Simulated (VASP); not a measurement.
# Os (P6_3/mmc) in VASP: notebook, part 2 of 3

VASP 6.6.1. Earlier steps stand in the parts before.

## Step 3: Single point, PBE (13.19 Å³/atom)

This run uses another cell than the first one, of 13.19 Å³/atom.

Contents of INCAR:

```
PREC     = Accurate       # precision mode
ENCUT    = 520            # plane-wave cutoff, eV
EDIFF    = 1E-6           # SCF threshold, eV
ISMEAR   = -1             # smearing method
SIGMA    = 0.1            # smearing width, eV
LREAL    = False          # projectors in reciprocal space
LASPH    = True           # aspherical terms in the spheres
NELM     = 80             # most SCF steps
ALGO     = Normal         # electronic algorithm
ISIF     = 2              # what is computed and relaxed
LWAVE    = False          # write WAVECAR
LCHARG   = True           # write CHGCAR
GGA      = PE             # functional
LELF     = True           # ELF
LVHAR    = True         
NBANDS   = 24             # bands
```

Contents of KPOINTS:

```
regular mesh
0
Gamma
  15 15 4
```

Contents of POSCAR:

```
Os
1.0
    2.6675088249      0.0000000000      0.0000000000
   -1.3337544124      2.3101304071      0.0000000000
    0.0000000000      0.0000000000      8.5628471778
Os
4
Direct
    1.0000000000      1.0000000000      0.0000000000
    1.0000000000      0.0000000000      0.5000000000
    0.3333333333      0.6666666667      0.2500000000
    0.6666666667      0.3333333333      0.7500000000
```

Potentials or basis: VASP PAW PBE potentials, release 64 (Os).

The run is started by

```bash
$ cat potpaw_PBE.64/Os/POTCAR > POTCAR
$ mpirun -np 1 vasp_std > vasp.out
```

OUTCAR:

```text
PREC = Accurate
   ENCUT = 520
   EDIFF = 1E-6
   ISMEAR = -1
   LREAL = False
   LASPH = True
   NELM = 80
   ISIF = 2
   GGA = PE

 ion  position               nearest neighbor table
   1  0.000  0.000  0.000-   3 2.64   4 2.64   3 2.64   4 2.64   4 2.64   3 2.64
   2  0.000  0.000  0.500-   3 2.64   4 2.64   3 2.64   4 2.64   4 2.64   3 2.64
   3  0.333  0.667  0.250-   1 2.64   2 2.64   1 2.64   2 2.64   1 2.64   2 2.64
   4  0.667  0.333  0.750-   1 2.64   2 2.64   1 2.64   2 2.64   1 2.64   2 2.64

  LATTYP: Found a hexagonal cell.
 ALAT       =     2.6675088249
 C/A-ratio  =     3.2100539267

  Lattice vectors:

 A1 = (   2.6675088249,   0.0000000000,   0.0000000000)
 A2 = (  -1.3337544124,   2.3101304071,   0.0000000000)
 A3 = (   0.0000000000,   0.0000000000,   8.5628471778)

Analysis of symmetry for initial positions (statically):
=====================================================================
 Subroutine PRICEL returns:
 Original cell was already a primitive cell.

 Routine SETGRP: Setting up the symmetry group for a
 hexagonal supercell.

 Subroutine GETGRP returns: Found 24 space group operations
 (whereof 12 operations were pure point group operations)
 out of a pool of 24 trial point group operations.

The static configuration has the point symmetry D_3d.
 The point group associated with its full space group is D_6h.

Analysis of symmetry for dynamics (positions and initial velocities):
=====================================================================
 Subroutine PRICEL returns:
 Original cell was already a primitive cell.

 Routine SETGRP: Setting up the symmetry group for a
 hexagonal supercell.

 Subroutine GETGRP returns: Found 24 space group operations
 (whereof 12 operations were pure point group operations)
 out of a pool of 24 trial point group operations.

The dynamic configuration has the point symmetry D_3d.
 The point group associated with its full space group is D_6h.

 Subroutine INISYM returns: Found 24 space group operations
 (whereof 12 operations are pure point group operations),
 and found     1 'primitive' translations

----------------------------------------------------------------------------------------

                                     Primitive cell

  volume of cell :      52.7668

  direct lattice vectors                    reciprocal lattice vectors
     2.667508825  0.000000000  0.000000000     0.374881609  0.216437998  0.000000000
    -1.333754412  2.310130407  0.000000000     0.000000000  0.432875996  0.000000000
     0.000000000  0.000000000  8.562847178     0.000000000  0.000000000  0.116783586

  length of vectors
     2.667508825  2.667508825  8.562847178     0.432875996  0.432875996  0.116783586

  position of ions in fractional coordinates (direct lattice)
     0.000000000  0.000000000  0.000000000
     0.000000000  0.000000000  0.500000000
     0.333333333  0.666666667  0.250000000
     0.666666667  0.333333333  0.750000000

  ion indices of the primitive-cell ions
   primitive index   ion index
                 1           1
                 2           2
                 3           3
                 4           4

----------------------------------------------------------------------------------------

[... 23 lines left out ...]

 Following reciprocal coordinates:
            Coordinates               Weight
  0.000000  0.000000  0.000000      1.000000
  0.066667 -0.000000  0.000000      6.000000
  0.133333 -0.000000  0.000000      6.000000
  0.200000 -0.000000  0.000000      6.000000
  0.266667 -0.000000  0.000000      6.000000
  0.333333  0.000000  0.000000      6.000000
[... 16 lines left out ...]
  0.333333  0.200000  0.000000     12.000000
  0.400000  0.200000  0.000000      6.000000
 [... further k-points ...]
   k-points           NKPTS =     81   k-points in BZ     NKDIM =     81   number of bands    NBANDS=     24
   number of dos      NEDOS =    301   number of ions     NIONS =      4
   total plane-waves  NPLWV =  25600
   dimension x,y,z NGX =    20 NGY =   20 NGZ =   64
   dimension x,y,z NGXF=    40 NGYF=   40 NGZF=  128
   ions per type =               4
   NGX,Y,Z   is equivalent  to a cutoff of  12.46, 12.46, 12.43 a.u.
   NGXF,Y,Z  is equivalent  to a cutoff of  24.93, 24.93, 24.85 a.u.
 SYSTEM =  unknown system
   PREC   = accura    normal or accurate (medium, high low for compatibility)
   ISTART =      0    job   : 0-new  1-cont  2-samecut
   ICHARG =      2    charge: 1-file 2-atom 10-const
   ISPIN  =      1    spin polarized calculation?
   LNONCOLLINEAR =      F non collinear calculations
   LSORBIT =      F    spin-orbit coupling
   LASPH  =      T    aspherical Exc in radial PAW
   ENCUT  =  520.0 eV  38.22 Ry    6.18 a.u.   4.96  4.96 15.92*2*pi/ulx,y,z
   NELM   =     80;   NELMIN=  2; NELMDL= -5     # of ELM steps
   EDIFF  = 0.1E-05   stopping-criterion for ELM
   LREAL  =      F    real-space projection
   EDIFFG = 0.1E-04   stopping-criterion for IOM
   NSW    =      0    number of steps for IOM
   IBRION =     -1    ionic relax: 0-MD 1-quasi-New 2-CG
   NFREE  =      0    steps in history (QN), initial steepest desc. (CG)
   ISIF   =      2    stress and relaxation
   ISYM   =      2    0-nonsym 1-usesym 2-fastsym
   POTIM  = 0.5000    time-step for ionic-motion
   TEBEG  =    0.0;   TEEND  =   0.0 temperature during run
   PSTRESS=    0.0 pullay stress
   NELECT =      32.0000    total number of electrons
   NUPDOWN=      -1.0000    fix difference up-down
   EMIN   =  10.00;   EMAX   =-10.00  energy-range for DOS
   EFERMI =   0.00;   METHOD = LEGACY
   ISMEAR =    -1;   SIGMA  =   0.10  broadening in eV -4-tet -1-fermi 0-gaus
   EFERMI_NEDOS =   21; number of points for ismear=-14 and -15
   IALGO  =     38    algorithm
   IMIX   =      4    mixing-type and parameters
     AMIX     =   0.40;   BMIX     =  1.00
     AMIX_MAG =   1.60;   BMIX_MAG =  1.00
  volume/ion in A,a.u.               =      13.19        89.02
  Fermi-wavevector in a.u.,A,eV,Ry     =   1.385707  2.618606 26.125675  1.920183
  Thomas-Fermi vector in A             =   2.510091
   LORBIT       =      0    0 simple, 1 ext, 2 COOP (PROOUT), +10 PAW based schemes
   GGA     = PE    functional components
   LHFCALC =     F    Hartree Fock is set to
   AEXX    =    0.0000 exact exchange contribution
   IVDW    =     0    specifies the selected vdW correction
   LEPSILON=     F    determine dielectric tensor
   LRPA    =     F    only Hartree local field effects (RPA)
 non-spin polarized calculation
  energy-cutoff  :      520.00
  volume of cell :       52.77
 maximum number of plane-waves:      1450
 NGX is ok and might be reduce to    20

 number of electron      31.9999998 magnetization

 Free energy of the ion-electron system (eV)
  ---------------------------------------------------
  ext. energy  EPLUGINS =         0.00000000
  ---------------------------------------------------
  free energy    TOTEN  =       -44.12089808 eV

  energy without entropy =      -44.02227040  energy(sigma->0) =      -44.07158424

 E-fermi :  10.3777     XC(G=0): -14.3980

 val. band max:       10.3706031133   @ k =   0.1333  -0.0000   0.2500
 cond. band min:      10.3800196896   @ k =   0.4000   0.0667   0.0000
 fundamental gap:      0.0094165763
 Fermi energy:        10.3776826666

 k-point     1 :       0.0000    0.0000    0.0000
  band No.  band energies     occupation
      1      -1.1008      2.00000
      2       1.3704      2.00000
      3       1.3727      2.00000
      4       2.0111      2.00000
      5       6.4030      2.00000
      6       6.4384      2.00000
[... 637 lines left out ...]
     23      17.5045      0.00000
     24      17.7047      0.00000

 [... further k-points ...]

------------------------ aborting loop because EDIFF is reached ----------------------------------------

  FORCE on cell =-STRESS in cart. coord.  units (eV):
  Direction    XX          YY          ZZ          XY          YZ          ZX
  --------------------------------------------------------------------------------------
  -------------------------------------------------------------------------------------
  Total       12.9196256     12.9196256     14.0967548      0.0000000      0.0000000      0.0000000
  in kB      392.2834240    392.2834240    428.0250381      0.0000000      0.0000000      0.0000000
  external PRESSURE =     404.1972954 kB  Pullay stress =       0.0000000 kB

 VOLUME and BASIS-vectors are now :
 -----------------------------------------------------------------------------
  energy-cutoff  :      520.00
  volume of cell :       52.77
      direct lattice vectors                 reciprocal lattice vectors
     2.667508825  0.000000000  0.000000000     0.374881609  0.216437998  0.000000000
    -1.333754412  2.310130407  0.000000000     0.000000000  0.432875996  0.000000000
     0.000000000  0.000000000  8.562847178     0.000000000  0.000000000  0.116783586

 POSITION                                       TOTAL-FORCE (eV/Angst)
 -----------------------------------------------------------------------------------
      0.00000      0.00000      0.00000        -0.000000     -0.000000     -0.000000
      0.00000      0.00000      4.28142        -0.000000     -0.000000     -0.000000
     -0.00000      1.54009      2.14071        -0.000000     -0.000000      0.000000
      1.33375      0.77004      6.42214         0.000000      0.000000     -0.000000
 -----------------------------------------------------------------------------------
    total drift:                                0.000000     -0.000000      0.000000

  FREE ENERGIE OF THE ION-ELECTRON SYSTEM (eV)
  ---------------------------------------------------
  free  energy   TOTEN  =       -44.1208980774 eV

  energy  without entropy=      -44.0222704040  energy(sigma->0) =      -44.07158424
```

Run time: 83 s. Hardware: 1 thread of AMD EPYC 7R43 (Zen 3), shared host; peak memory 0.19 GiB.

What came out:

* Free energy: -44.1209 eV
* Pressure: 40.4 GPa
* Band gap on the k mesh: zero (bands 16 and 17 overlap by 3.95 eV)

Stress tensor (GPa, compression positive):
```
39.23  0.00  0.00
 0.00 39.23  0.00
 0.00  0.00 42.80
```

Caveat: the cell stands under pressure; spin-orbit coupling is left out, which moves the levels of the heavy elements.

(Part 2 of 3 ends here.)

The gap in the log of VASP goes by the Fermi energy; the results here count the filled bands.